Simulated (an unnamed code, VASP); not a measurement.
## One calculation of B3Pd, two programs

The input INCAR:

```
  PREC = Accurate
  ENCUT = 500
  EDIFF = 1E-6
  ISMEAR = 0
  SIGMA = 0.1
  LREAL = F
  LASPH = T
  NELM = 200
  ALGO = Normal
  ISIF = 2
  LWAVE = F
  LCHARG = T
  ISPIN = 2
  MAGMOM = 0 0 0 1
  LORBIT = 11
  LMAXMIX = 4
  GGA = PE
  LELF = T
  LVHAR = T
  NBANDS = 22
  GGA_COMPAT = F
```

The input KPOINTS:

```
regular mesh
0
Gamma
  6 6 4
```

POSCAR

```
B3Pd
1.0
    2.8937352525      0.0000000000      0.0000000000
   -1.4468676262      2.5060482405      0.0000000000
    0.0000000000      0.0000000000      4.8248507741
B Pd
3 1
Direct
    0.0000000000      0.0000000000      0.8390769955
    0.0000000000      0.0000000000      0.1609230045
    0.6666666667      0.3333333333      0.0000000000
    0.3333333333      0.6666666667      0.5000000000
```

Input for the unnamed code:

```yaml
crystal:
  lattice:
    - [2.8937352525, 0.0, 0.0]
    - [-1.4468676262, 2.5060482405, 0.0]
    - [0.0, 0.0, 4.8248507741]
  atoms:
    - { symbol: B, position: [0.0, 0.0, 0.8390769955] }
    - { symbol: B, position: [0.0, 0.0, 0.1609230045] }
    - { symbol: B, position: [0.6666666667, 0.3333333333, 0.0] }
    - { symbol: Pd, position: [0.3333333333, 0.6666666667, 0.5], spin: 1.0 }
basis:
  ecutwfc: 420
kpoints:
  mp_grid: { grid: [6, 6, 4] }
hamiltonian:
  xc: pbe
scf:
  occupations: { method: gaussian, width: 0.1 }
  lower_state_search: "off"
output:
  forces: true
  stress: true
  eigenvalues: true
  populations: true
magnetization:
  spin_polarized: true
```

Alike in both runs: task single point; functional PBE; k mesh 6 × 6 × 4; occupations gaussian, width 0.1 eV; collinear spin.

|  | VASP | unnamed code |
| --- | --- | --- |
| version | VASP 6.6.1 | unnamed code |
| potentials or method | VASP PAW PBE potentials, release 64 (B, Pd) | scalar-relativistic, plane waves, PAW |
| plane-wave cutoff (eV) | 500 | 420 |
| valence electrons in the cell | 19 | 27 |

VASP gave:

| Property | Result |
| --- | --- |
| gap on the k mesh at the Fermi level (eV) | none |
| pressure (GPa) | 0.2 |
| traceless stress, the component that is largest in VASP (GPa) | -1.05 |
| rms of the force components (eV/Å) | 0.004 |
| net moment per atom (μB) | 0.00 |

Estimate the unnamed code's values.

gap on the k mesh at the Fermi level (eV): none; pressure (GPa): 0.1; traceless stress, the component that is largest in VASP (GPa): -1.17; rms of the force components (eV/Å): 0.015; net moment per atom (μB): 0.00.

Atom by atom the forces differ by 0.011 eV/Å (rms over components). A gap of «none» marks a metal or a gap that the smearing closes. VASP's potentials hold 19 valence electrons a cell and the unnamed code's 27, so a difference there can come from the potentials and not from the codes. The unnamed code's warnings: seeded moment not kept.

The k mesh is coarse, so the values compare programs but aren't converged.

Run times:

|  | unnamed code | VASP |
| --- | --- | --- |
| wall time | 6.6 s | not given |
| run on | 1 thread | 1 core |
| processor | Arm Neoverse V2 | Intel Xeon 8259CL |
| launch command | `dft run input.yaml --threads 1 --pin off --max-ram 2560MiB --backend cpu --events-out ev --progress --plain --runs-dir out` | `mpirun -np 1 vasp_std > vasp.out` |

Each time is that of a single run on a host shared with other jobs, which can slow it. A run may also have computed things that aren't shown. The unnamed code was a development build.
